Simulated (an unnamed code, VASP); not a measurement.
One calculation of ZnSe, two programs

```xyz
2
Lattice="0.0000 2.8338 2.8338 2.8338 0.0000 2.8338 2.8338 2.8338 0.0000" Properties=species:S:1:pos:R:3 pbc="T T T"
Se    4.2507    4.2507    4.2507
Zn    0.0000    0.0000    0.0000
```

Alike in both runs: task relaxation of cell and atoms; functional PBE-based screened hybrid with a share of 0.25 of exact exchange and HFSCREEN = 0.3; k mesh 4 × 4 × 4; occupations fermi-dirac, width 0.05 eV; no spin polarisation.

|  | VASP | unnamed code |
| --- | --- | --- |
| version | VASP 6.6.1 | unnamed code |
| potentials or method | VASP PAW PBE potentials, release 64 (Se, Zn) | unnamed-code PAW |
| plane-wave cutoff (eV) | 600 | 420 |
| valence electrons in the cell | 18 | 28 |

|  | VASP | unnamed code | unnamed code less VASP |
| --- | --- | --- | --- |
| gap on the k mesh at the Fermi level, each at its own relaxed structure (eV) | 2.12 | 2.13 | +0.012 |
| relaxed volume (Å³/atom) | 23.34 | 23.33 | -0.005 |
| relaxed length of the cell vector where the two differ most in proportion (Å) | 4.041 | 4.041 | -0.0003 |

VASP's potentials were made for PBE, not for PBE-based screened hybrid. VASP's potentials hold 18 valence electrons a cell and the unnamed code's 28, so a difference there can come from the potentials and not from the codes.

The k mesh is coarse, so the values compare programs but aren't converged. Noted on the unnamed code's run: the plane-wave basis is chosen anew once the cell has moved, so the energies of steps on either side of that aren't comparable.

Run times:

- unnamed code: 105 s of wall time on 2 threads of an Intel Xeon at 2.5 GHz (Skylake/Cascade Lake), started by `dft run input.yaml --threads 2 --pin off --max-ram 5632MiB --backend cpu --events-out ev --progress --plain --runs-dir out`.

Each run was timed once on a shared host, so it is rough. The unnamed code's time covers its whole relaxation, of 4 steps. The unnamed code was a development build.
